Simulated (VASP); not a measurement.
# CdS (P6_3mc) in VASP: single point with r2SCAN

Aim: the single point of CdS with r2SCAN.

All numbers are computed with VASP 6.6.1; they aren't measurements. Logs are shortened: lines on timing, memory, paths and dates and some standing lists are left out, and cuts for length are marked.

## 1. The cell of the first run

It takes space group P6_3mc (No. 186, hexagonal). Conventional cell: a = 4.124 Å, b = 4.124 Å, c = 6.709 Å, α = 90.00°, β = 90.00°, γ = 120.00°. Within 3.3 Å of Cd (site symmetry 3m) lie 4 S at 2.52 to 2.53 Å. Within 3.3 Å of S (site symmetry 3m) lie 4 Cd at 2.52 to 2.53 Å.

## 2. Single point, r2SCAN

File POSCAR:

```
CdS
1.0
    4.1241894998      0.0000000000      0.0000000000
   -2.0620947499      3.5716528769      0.0000000000
    0.0000000000      0.0000000000      6.7086627411
Cd S
2 2
Direct
    0.3333333333      0.6666666667      0.0001788837
    0.6666666667      0.3333333333      0.5001788837
    0.3333333333      0.6666666667      0.3768211163
    0.6666666667      0.3333333333      0.8768211163
```

File INCAR.step1:

```
SYSTEM = CdS
PREC = Accurate
ENCUT = 550
ISMEAR = 0
SIGMA = 0.02
LREAL = .False.
LASPH = .True.
NELM = 120
NBANDS = 26
GGA = PE
ALGO = Normal
EDIFF = 1E-5
LWAVE = .True.
LCHARG = .False.
GGA_COMPAT = .False.
```

File INCAR.step2:

```
SYSTEM = CdS
PREC = Accurate
ENCUT = 550
EDIFF = 1E-6
ISMEAR = 0
SIGMA = 0.02
LREAL = .False.
LASPH = .True.
NELM = 120
ALGO = Normal
ISIF = 2
LWAVE = .False.
LCHARG = .False.
METAGGA = R2SCAN
LMIXTAU = .True.
NBANDS = 26
ISTART = 1
GGA_COMPAT = .False.
```

File KPOINTS:

```
Automatic mesh
0
Gamma
  9 9 4
  0 0 0
```

Potentials or basis: VASP PAW PBE potentials, release 64 (Cd, S).

Run with:

```sh
$ cat potpaw_PBE.64/Cd/POTCAR potpaw_PBE.64/S/POTCAR > POTCAR
$ cp INCAR.step1 INCAR
$ mpirun -np 1 vasp_std > vasp.out
$ cp INCAR.step2 INCAR
$ mpirun -np 1 vasp_std > vasp.out
```

OUTCAR:

```text
SYSTEM = CdS
   PREC = Accurate
   ENCUT = 550
   EDIFF = 1E-6
   ISMEAR = 0
   LREAL = .False.
   LASPH = .True.
   NELM = 120
   ISIF = 2
   METAGGA = R2SCAN
   ISTART = 1

 ion  position               nearest neighbor table
   1  0.333  0.667  0.000-   4 2.52   4 2.52   4 2.52   3 2.53
   2  0.667  0.333  0.500-   3 2.52   3 2.52   3 2.52   4 2.53
   3  0.333  0.667  0.377-   2 2.52   2 2.52   2 2.52   1 2.53
   4  0.667  0.333  0.877-   1 2.52   1 2.52   1 2.52   2 2.53

  LATTYP: Found a hexagonal cell.
 ALAT       =     4.1241894998
 C/A-ratio  =     1.6266620972

  Lattice vectors:

 A1 = (   4.1241894998,   0.0000000000,   0.0000000000)
 A2 = (  -2.0620947499,   3.5716528769,   0.0000000000)
 A3 = (   0.0000000000,   0.0000000000,   6.7086627411)

Analysis of symmetry for initial positions (statically):
=====================================================================
 Subroutine PRICEL returns:
 Original cell was already a primitive cell.

 Routine SETGRP: Setting up the symmetry group for a
 hexagonal supercell.

 Subroutine GETGRP returns: Found 12 space group operations
 (whereof  6 operations were pure point group operations)
 out of a pool of 24 trial point group operations.

The static configuration has the point symmetry C_3v.
 The point group associated with its full space group is C_6v.

Analysis of symmetry for dynamics (positions and initial velocities):
=====================================================================
 Subroutine PRICEL returns:
 Original cell was already a primitive cell.

 Routine SETGRP: Setting up the symmetry group for a
 hexagonal supercell.

 Subroutine GETGRP returns: Found 12 space group operations
 (whereof  6 operations were pure point group operations)
 out of a pool of 24 trial point group operations.

The dynamic configuration has the point symmetry C_3v.
 The point group associated with its full space group is C_6v.

 Subroutine INISYM returns: Found 12 space group operations
 (whereof  6 operations are pure point group operations),
 and found     1 'primitive' translations

----------------------------------------------------------------------------------------

                                     Primitive cell

  volume of cell :      98.8198

  direct lattice vectors                    reciprocal lattice vectors
     4.124189500  0.000000000  0.000000000     0.242471884  0.139991208  0.000000000
    -2.062094750  3.571652877  0.000000000     0.000000000  0.279982416  0.000000000
     0.000000000  0.000000000  6.708662741     0.000000000  0.000000000  0.149061003

  length of vectors
[... 90 lines left out ...]
   IBRION =     -1    ionic relax: 0-MD 1-quasi-New 2-CG
   NFREE  =      0    steps in history (QN), initial steepest desc. (CG)
   ISIF   =      2    stress and relaxation
   ISYM   =      2    0-nonsym 1-usesym 2-fastsym
   POTIM  = 0.5000    time-step for ionic-motion
   TEBEG  =    0.0;   TEEND  =   0.0 temperature during run
   PSTRESS=    0.0 pullay stress
   NELECT =      36.0000    total number of electrons
   NUPDOWN=      -1.0000    fix difference up-down
   EMIN   =  10.00;   EMAX   =-10.00  energy-range for DOS
   EFERMI =   0.00;   METHOD = LEGACY
   ISMEAR =     0;   SIGMA  =   0.02  broadening in eV -4-tet -1-fermi 0-gaus
   EFERMI_NEDOS =   21; number of points for ismear=-14 and -15
   IALGO  =     38    algorithm
   IMIX   =      4    mixing-type and parameters
     AMIX     =   0.40;   BMIX     =  1.00
     AMIX_MAG =   1.60;   BMIX_MAG =  1.00
  volume/ion in A,a.u.               =      24.70       166.72
  Fermi-wavevector in a.u.,A,eV,Ry     =   1.169215  2.209496 18.600032  1.367064
  Thomas-Fermi vector in A             =   2.305691
   LORBIT       =      0    0 simple, 1 ext, 2 COOP (PROOUT), +10 PAW based schemes
   METAGGA = R2SCAN    functional components
   LHFCALC =     F    Hartree Fock is set to
   AEXX    =    0.0000 exact exchange contribution
   IVDW    =     0    specifies the selected vdW correction
   LEPSILON=     F    determine dielectric tensor
   LRPA    =     F    only Hartree local field effects (RPA)
 non-spin polarized calculation
 Gauss-broadening in eV      SIGMA  =   0.02
  energy-cutoff  :      550.00
  volume of cell :       98.82
 maximum number of plane-waves:      2922
 NGX is ok and might be reduce to    32

 number of electron      36.0000005 magnetization

 Free energy of the ion-electron system (eV)
  ---------------------------------------------------
  ext. energy  EPLUGINS =         0.00000000
  ---------------------------------------------------
  free energy    TOTEN  =       -59.36133692 eV

  energy without entropy =      -59.36133692  energy(sigma->0) =      -59.36133692

 E-fermi :   1.1755     XC(G=0):  -9.7478

 val. band max:        1.0837986268   @ k =   0.0000   0.0000   0.0000
 cond. band min:       2.7781975440   @ k =   0.0000   0.0000   0.0000
 fundamental gap:      1.6943989172
 Fermi energy:         1.1754591206

 k-point     1 :       0.0000    0.0000    0.0000
  band No.  band energies     occupation
      1     -11.8219      2.00000
      2     -11.3825      2.00000
      3      -6.8763      2.00000
      4      -6.8701      2.00000
      5      -6.8701      2.00000
      6      -6.7769      2.00000
[... 685 lines left out ...]
     25      10.8836      0.00000
     26      11.2933      0.00000

 [... further k-points ...]

------------------------ aborting loop because EDIFF is reached ----------------------------------------

  FORCE on cell =-STRESS in cart. coord.  units (eV):
  Direction    XX          YY          ZZ          XY          YZ          ZX
  --------------------------------------------------------------------------------------
  -------------------------------------------------------------------------------------
  Total        1.3132988      1.3132988      1.2902829      0.0000000      0.0000000      0.0000000
  in kB       21.2926787     21.2926787     20.9195191      0.0000000      0.0000000      0.0000000
  external PRESSURE =      21.1682922 kB  Pullay stress =       0.0000000 kB

 VOLUME and BASIS-vectors are now :
 -----------------------------------------------------------------------------
  energy-cutoff  :      550.00
  volume of cell :       98.82
      direct lattice vectors                 reciprocal lattice vectors
     4.124189500  0.000000000  0.000000000     0.242471884  0.139991208  0.000000000
    -2.062094750  3.571652877  0.000000000     0.000000000  0.279982416  0.000000000
     0.000000000  0.000000000  6.708662741     0.000000000  0.000000000  0.149061003

 POSITION                                       TOTAL-FORCE (eV/Angst)
 -----------------------------------------------------------------------------------
     -0.00000      2.38110      0.00120        -0.000000      0.000000      0.002031
      2.06209      1.19055      3.35553         0.000000     -0.000000      0.002031
     -0.00000      2.38110      2.52797         0.000000      0.000000     -0.002031
      2.06209      1.19055      5.88230        -0.000000     -0.000000     -0.002031
 -----------------------------------------------------------------------------------
    total drift:                               -0.000000     -0.000000      0.004589

  FREE ENERGIE OF THE ION-ELECTRON SYSTEM (eV)
  ---------------------------------------------------
  free  energy   TOTEN  =       -59.3613369215 eV

  energy  without entropy=      -59.3613369215  energy(sigma->0) =      -59.36133692
```

OUTCAR.step1:

```text
SYSTEM = CdS
   PREC = Accurate
   ENCUT = 550
   ISMEAR = 0
   LREAL = .False.
   LASPH = .True.
   NELM = 120
[... 927 lines left out ...]
      2.06209      1.19055      3.35553        -0.000000      0.000000      0.003554
     -0.00000      2.38110      2.52797         0.000000     -0.000000     -0.003554
      2.06209      1.19055      5.88230        -0.000000      0.000000     -0.003554
 -----------------------------------------------------------------------------------
    total drift:                               -0.000000     -0.000000      0.000482

  FREE ENERGIE OF THE ION-ELECTRON SYSTEM (eV)
  ---------------------------------------------------
  free  energy   TOTEN  =       -12.2376651799 eV

  energy  without entropy=      -12.2376651799  energy(sigma->0) =      -12.23766518
```

OSZICAR.step1:

```text
N       E                     dE             d eps       ncg     rms          rms(c)
DAV:   1     0.253895444501E+03    0.25390E+03   -0.18151E+04  1872   0.133E+03
DAV:   2     0.480510245623E+00   -0.25341E+03   -0.24441E+03  2044   0.325E+02
DAV:   3    -0.131777731634E+02   -0.13658E+02   -0.13577E+02  2270   0.761E+01
DAV:   4    -0.133187844827E+02   -0.14101E+00   -0.14087E+00  2100   0.743E+00
DAV:   5    -0.133209355378E+02   -0.21511E-02   -0.21510E-02  2240   0.914E-01    0.116E+01
DAV:   6    -0.122616177970E+02    0.10593E+01   -0.18820E+00  2464   0.144E+01    0.910E+00
DAV:   7    -0.122427381631E+02    0.18880E-01   -0.76334E-01  1964   0.466E+00    0.397E+00
DAV:   8    -0.122385314366E+02    0.42067E-02   -0.95479E-02  2026   0.308E+00    0.580E-01
DAV:   9    -0.122373719975E+02    0.11594E-02   -0.15551E-02  2054   0.158E+00    0.172E-01
DAV:  10    -0.122375124090E+02   -0.14041E-03   -0.13016E-03  2014   0.384E-01    0.114E-01
DAV:  11    -0.122376458604E+02   -0.13345E-03   -0.27893E-04  2086   0.115E-01    0.868E-02
DAV:  12    -0.122376586169E+02   -0.12757E-04   -0.15483E-04  1952   0.939E-02    0.183E-02
DAV:  13    -0.122376651799E+02   -0.65630E-05   -0.19420E-05  1784   0.269E-02
   1 F= -.12237665E+02 E0= -.12237665E+02  d E =-.222329E-16
```

Run time: 9.2 min. Hardware: 1 thread of Intel Xeon 8259CL, shared host; peak memory 0.29 GiB.

Results:

```
Free energy            : -59.3613 eV
Pressure               : 2.1 GPa
Band gap on the k mesh : 1.69 eV
```

Forces on the atoms (eV/Å):
```
Cd   0.000  0.000  0.002
Cd   0.000  0.000  0.002
S    0.000  0.000 -0.002
S    0.000  0.000 -0.002
```

Caveat: the PAW data sets were made with another functional, which shifts forces and pressure a little.
